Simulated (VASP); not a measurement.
# Ni (Im-3m) in VASP: single point with PBEsol

Aim: the single point of Ni with PBEsol.

Everything below comes from runs of VASP 6.6.1. Logs are shortened: lines on timing, memory, paths and dates and some standing lists are left out, and cuts for length are marked.

### Step 1. The cell of the first run

It takes space group Im-3m (No. 229, cubic). Conventional cell: a = 2.767 Å, b = 2.767 Å, c = 2.767 Å, α = 90.00°, β = 90.00°, γ = 90.00°. Ni (site symmetry m-3m) has 14 Ni at 2.40 to 2.77 Å within 3.2 Å.

### Step 2. Single point, PBEsol

INCAR

```
SYSTEM = Ni
ALGO     = Normal         ! electronic algorithm
EDIFF    = 1E-6           ! SCF threshold, eV
ENCUT    = 520            ! plane-wave cutoff, eV
GGA      = PS             ! functional
ISIF     = 2              ! what is computed and relaxed
ISMEAR   = -1             ! smearing method
LASPH    = .TRUE.         ! aspherical terms in the spheres
LCHARG   = .FALSE.        ! write CHGCAR
LREAL    = .FALSE.        ! projectors in reciprocal space
LWAVE    = .FALSE.        ! write WAVECAR
NBANDS   = 17             ! bands
NELM     = 80             ! most SCF steps
PREC     = Accurate       ! precision mode
SIGMA    = 0.1            ! smearing width, eV
```

KPOINTS

```
k-points
0
G
  17 17 17
  0 0 0
```

POSCAR

```
Ni
1.0
   -2.7674310000      2.7674310000      2.7674310000
    1.3837150000     -1.3837150000      1.3837150000
    1.3837150000      1.3837150000     -1.3837150000
Ni
2
Direct
    0.0000000000      0.0000000000      0.0000000000
    0.5000000000      0.0000000000      0.0000000000
```

Potentials or basis: VASP PAW PBE potentials, release 64 (Ni).

Command:

```bash
> cat potpaw_PBE.64/Ni/POTCAR > POTCAR
> mpirun -np 1 vasp_std > vasp.out
```

OUTCAR:

```text
SYSTEM = Ni
   EDIFF = 1E-6
   ENCUT = 520
   GGA = PS
   ISIF = 2
   ISMEAR = -1
   LASPH = .TRUE.
   LREAL = .FALSE.
   NELM = 80
   PREC = Accurate

 ion  position               nearest neighbor table
   1  0.000  0.000  0.000-   2 2.40   2 2.40   2 2.40   2 2.40   2 2.77   2 2.77   2 2.77   2 2.77

   2  0.500  0.000  0.000-   1 2.40   1 2.40   1 2.40   1 2.40   1 2.77   1 2.77   1 2.77   1 2.77

  LATTYP: Found a base centered orthorhombic cell.
 ALAT       =     2.7674300000
 B/A-ratio  =     1.4142135624
 C/A-ratio  =     1.4142140734

  Lattice vectors:

 A1 = (   1.3837150000,  -1.3837150000,   1.3837150000)
 A2 = (   1.3837150000,   1.3837150000,  -1.3837150000)
 A3 = (  -0.0000010000,   2.7674310000,   2.7674310000)

Analysis of symmetry for initial positions (statically):
=====================================================================
 Subroutine PRICEL returns following result:

  LATTYP: Found a body centered cubic cell.
 ALAT       =     2.7674300000

  Lattice vectors:

 A1 = (  -1.3837155000,   1.3837155000,   1.3837155000)
 A2 = (   1.3837150000,  -1.3837150000,   1.3837150000)
 A3 = (   1.3837150000,   1.3837150000,  -1.3837150000)

   2 primitive cells build up your supercell.

 Routine SETGRP: Setting up the symmetry group for a
 base centered orthorhombic supercell.

 Subroutine GETGRP returns: Found  8 space group operations
 (whereof  8 operations were pure point group operations)
 out of a pool of  8 trial point group operations.

The static configuration has the point symmetry D_2h.

Analysis of symmetry for dynamics (positions and initial velocities):
=====================================================================
 Subroutine PRICEL returns following result:

  LATTYP: Found a body centered cubic cell.
 ALAT       =     2.7674300000

  Lattice vectors:

 A1 = (  -1.3837155000,   1.3837155000,   1.3837155000)
 A2 = (   1.3837150000,  -1.3837150000,   1.3837150000)
 A3 = (   1.3837150000,   1.3837150000,  -1.3837150000)

   2 primitive cells build up your supercell.

 Routine SETGRP: Setting up the symmetry group for a
 base centered orthorhombic supercell.

 Subroutine GETGRP returns: Found  8 space group operations
 (whereof  8 operations were pure point group operations)
 out of a pool of  8 trial point group operations.

The dynamic configuration has the point symmetry D_2h.

 Subroutine INISYM returns: Found  8 space group operations
 (whereof  8 operations are pure point group operations),
 and found     2 'primitive' translations

----------------------------------------------------------------------------------------

                                     Primitive cell

  volume of cell :      10.5974

  direct lattice vectors                    reciprocal lattice vectors
    -1.383715500  1.383715500  1.383715500     0.000000000  0.361345956  0.361345956
     1.383715000 -1.383715000  1.383715000     0.361346086  0.000000000  0.361346086
     1.383715000  1.383715000 -1.383715000     0.361346086  0.361346086  0.000000000

  length of vectors
     2.396665549  2.396664683  2.396664683     0.511020352  0.511020536  0.511020536

  position of ions in fractional coordinates (direct lattice)
     0.000000000  0.000000000  0.000000000

  ion indices of the primitive-cell ions
   primitive index   ion index
                 1           1

----------------------------------------------------------------------------------------

 KPOINTS: k-points

Automatic generation of k-mesh.
 Grid dimensions read from file:
 generate k-points for:   17   17   17

 Generating k-lattice:

  Cartesian coordinates                     Fractional coordinates (reciprocal lattice)
     0.000000000  0.010627822  0.010627822     0.058823529  0.000000000  0.000000000
     0.021255652  0.000000000  0.021255652     0.000000000  0.058823529  0.000000000
     0.021255652  0.021255652  0.000000000     0.000000000  0.000000000  0.058823529

  Length of vectors
     0.015030010  0.030060032  0.030060032

  Shift w.r.t. Gamma in fractional coordinates (k-lattice)
     0.000000000  0.000000000  0.000000000

 Subroutine IBZKPT returns following result:
 ===========================================

 Found    729 irreducible k-points:

 Following reciprocal coordinates:
            Coordinates               Weight
  0.000000  0.000000  0.000000      1.000000
  0.058824  0.000000  0.000000      2.000000
  0.117647  0.000000  0.000000      2.000000
  0.176471  0.000000  0.000000      2.000000
  0.235294  0.000000  0.000000      2.000000
  0.294118  0.000000  0.000000      2.000000
[... 16 lines left out ...]
  0.235294  0.117647  0.000000      8.000000
  0.294118  0.117647 -0.000000      8.000000
 [... further k-points ...]
   k-points           NKPTS =    729   k-points in BZ     NKDIM =    729   number of bands    NBANDS=     17
   number of dos      NEDOS =    301   number of ions     NIONS =      2
   total plane-waves  NPLWV =  11664
   dimension x,y,z NGX =    36 NGY =   18 NGZ =   18
   dimension x,y,z NGXF=    72 NGYF=   36 NGZF=   36
   ions per type =               2
   NGX,Y,Z   is equivalent  to a cutoff of  12.49, 12.49, 12.49 a.u.
   NGXF,Y,Z  is equivalent  to a cutoff of  24.97, 24.97, 24.97 a.u.
 SYSTEM =  Ni
   PREC   = accura    normal or accurate (medium, high low for compatibility)
   ISTART =      0    job   : 0-new  1-cont  2-samecut
   ICHARG =      2    charge: 1-file 2-atom 10-const
   ISPIN  =      1    spin polarized calculation?
   LNONCOLLINEAR =      F non collinear calculations
   LSORBIT =      F    spin-orbit coupling
   LASPH  =      T    aspherical Exc in radial PAW
   ENCUT  =  520.0 eV  38.22 Ry    6.18 a.u.   8.91  4.46  4.46*2*pi/ulx,y,z
   NELM   =     80;   NELMIN=  2; NELMDL= -5     # of ELM steps
   EDIFF  = 0.1E-05   stopping-criterion for ELM
   LREAL  =      F    real-space projection
   EDIFFG = 0.1E-04   stopping-criterion for IOM
   NSW    =      0    number of steps for IOM
   IBRION =     -1    ionic relax: 0-MD 1-quasi-New 2-CG
   NFREE  =      0    steps in history (QN), initial steepest desc. (CG)
   ISIF   =      2    stress and relaxation
   ISYM   =      2    0-nonsym 1-usesym 2-fastsym
   POTIM  = 0.5000    time-step for ionic-motion
   TEBEG  =    0.0;   TEEND  =   0.0 temperature during run
   PSTRESS=    0.0 pullay stress
   NELECT =      20.0000    total number of electrons
   NUPDOWN=      -1.0000    fix difference up-down
   EMIN   =  10.00;   EMAX   =-10.00  energy-range for DOS
   EFERMI =   0.00;   METHOD = LEGACY
   ISMEAR =    -1;   SIGMA  =   0.10  broadening in eV -4-tet -1-fermi 0-gaus
   EFERMI_NEDOS =   21; number of points for ismear=-14 and -15
   IALGO  =     38    algorithm
   IMIX   =      4    mixing-type and parameters
     AMIX     =   0.40;   BMIX     =  1.00
     AMIX_MAG =   1.60;   BMIX_MAG =  1.00
  volume/ion in A,a.u.               =      10.60        71.51
  Fermi-wavevector in a.u.,A,eV,Ry     =   1.605738  3.034406 35.081206  2.578396
  Thomas-Fermi vector in A             =   2.702037
   LORBIT       =      0    0 simple, 1 ext, 2 COOP (PROOUT), +10 PAW based schemes
   GGA     = PS    functional components
   LHFCALC =     F    Hartree Fock is set to
   AEXX    =    0.0000 exact exchange contribution
   IVDW    =     0    specifies the selected vdW correction
   LEPSILON=     F    determine dielectric tensor
   LRPA    =     F    only Hartree local field effects (RPA)
 non-spin polarized calculation
  energy-cutoff  :      520.00
  volume of cell :       21.19
 maximum number of plane-waves:       603
   NGX = 17   NGY =  9   NGZ =  9

 number of electron      20.0000008 magnetization

 Free energy of the ion-electron system (eV)
  ---------------------------------------------------
  ext. energy  EPLUGINS =         0.00000000
  ---------------------------------------------------
  free energy    TOTEN  =       -12.11070711 eV

  energy without entropy =      -11.97592610  energy(sigma->0) =      -12.04331660

 E-fermi :   9.3761     XC(G=0): -13.5883

 val. band max:        9.3735402769   @ k =   0.2353   0.4118   0.0588
 cond. band min:       9.3764638580   @ k =   0.0588   0.3529   0.0000
 fundamental gap:      0.0029235811
 Fermi energy:         9.3761416366

 k-point     1 :       0.0000    0.0000    0.0000
  band No.  band energies     occupation
      1       0.3200      2.00000
      2       4.8418      2.00000
      3       6.4093      2.00000
      4       7.3933      2.00000
      5       7.3941      2.00000
      6       7.3948      2.00000
[... 9 lines left out ...]
     16      33.6417      0.00000
     17      36.1063      0.00000

 k-point     2 :       0.0588    0.0000    0.0000
  band No.  band energies     occupation
      1       0.3566      2.00000
      2       4.8293      2.00000
      3       6.4173      2.00000
      4       7.3859      2.00000
      5       7.3935      2.00000
      6       7.4106      2.00000
[... 9 lines left out ...]
     16      33.6525      0.00000
     17      35.8859      0.00000

 k-point     3 :       0.1176    0.0000    0.0000
  band No.  band energies     occupation
      1       0.4663      2.00000
      2       4.7862      2.00000
      3       6.4408      2.00000
      4       7.3595      2.00000
      5       7.3910      2.00000
      6       7.4621      2.00000
[... 9 lines left out ...]
     16      33.6852      0.00000
     17      34.9409      0.00000

 k-point     4 :       0.1765    0.0000    0.0000
  band No.  band energies     occupation
      1       0.6476      2.00000
      2       4.6963      2.00000
      3       6.4792      2.00000
      4       7.3167      2.00000
      5       7.3848      2.00000
      6       7.5467      2.00000
[... 9 lines left out ...]
     16      33.7400      0.00000
     17      33.7440      0.00000
[... 343 lines left out ...]
      1       1.6264      2.00000
      2       4.5988      2.00000
      3       6.6129      2.00000
      4       7.1529      2.00000
      5       7.2296      2.00000
      6       7.2360      2.00000
[... 9 lines left out ...]
     16      30.3920      0.00000
     17      31.4861      0.00000

 k-point    23 :       0.2353    0.1176    0.0000
  band No.  band energies     occupation
      1       1.9927      2.00000
      2       4.2476      2.00000
      3       6.6834      2.00000
      4       7.0915      2.00000
      5       7.1012      2.00000
      6       7.1658      2.00000
[... 9 lines left out ...]
     16      30.2222      0.00000
     17      30.8837      0.00000

 k-point    24 :       0.2941    0.1176   -0.0000
  band No.  band energies     occupation
      1       2.4094      2.00000
      2       3.8154      2.00000
      3       6.7644      2.00000
      4       7.0298      2.00000
      5       7.0307      2.00000
      6       7.1026      2.00000
[... 9 lines left out ...]
     16      29.2744      0.00000
     17      31.4474      0.00000

 [... further k-points ...]
[... 5 lines left out ...]
  --------------------------------------------------------------------------------------
  -------------------------------------------------------------------------------------
  Total       -0.5104955     -0.5086790     -0.5086790      0.0000001     -0.0012408      0.0000001
  in kB      -38.5897907    -38.4524781    -38.4524781      0.0000070     -0.0937983      0.0000070
  external PRESSURE =     -38.4982490 kB  Pullay stress =       0.0000000 kB

 VOLUME and BASIS-vectors are now :
 -----------------------------------------------------------------------------
  energy-cutoff  :      520.00
  volume of cell :       21.19
      direct lattice vectors                 reciprocal lattice vectors
    -2.767431000  2.767431000  2.767431000     0.000000000  0.180672978  0.180672978
     1.383715000 -1.383715000  1.383715000     0.361346086  0.000000000  0.361346086
     1.383715000  1.383715000 -1.383715000     0.361346086  0.361346086  0.000000000

 POSITION                                       TOTAL-FORCE (eV/Angst)
 -----------------------------------------------------------------------------------
      0.00000      0.00000      0.00000        -0.000000      0.000000     -0.000000
     -1.38372      1.38372      1.38372         0.000000      0.000000      0.000000
 -----------------------------------------------------------------------------------
    total drift:                               -0.000000     -0.000000      0.000000

  FREE ENERGIE OF THE ION-ELECTRON SYSTEM (eV)
  ---------------------------------------------------
  free  energy   TOTEN  =       -12.1107071075 eV

  energy  without entropy=      -11.9759260959  energy(sigma->0) =      -12.04331660
```

Wall time 80 s (1 thread of Intel Xeon Platinum 8559C (Emerald Rapids), shared host); peak memory 0.32 GiB.

What came out:

```
Free energy            : -12.1107 eV
Pressure               : -3.8 GPa
Band gap on the k mesh : zero (band 10 reaches 9.75 eV, above the bottom of band 11 at 8.83 eV)
```

Caveat: the PAW data sets were made with another functional, which shifts forces and pressure a little; the run has no spin polarisation. Spin polarisation is off, so any magnetic state and its effect on volume and gap are missing.
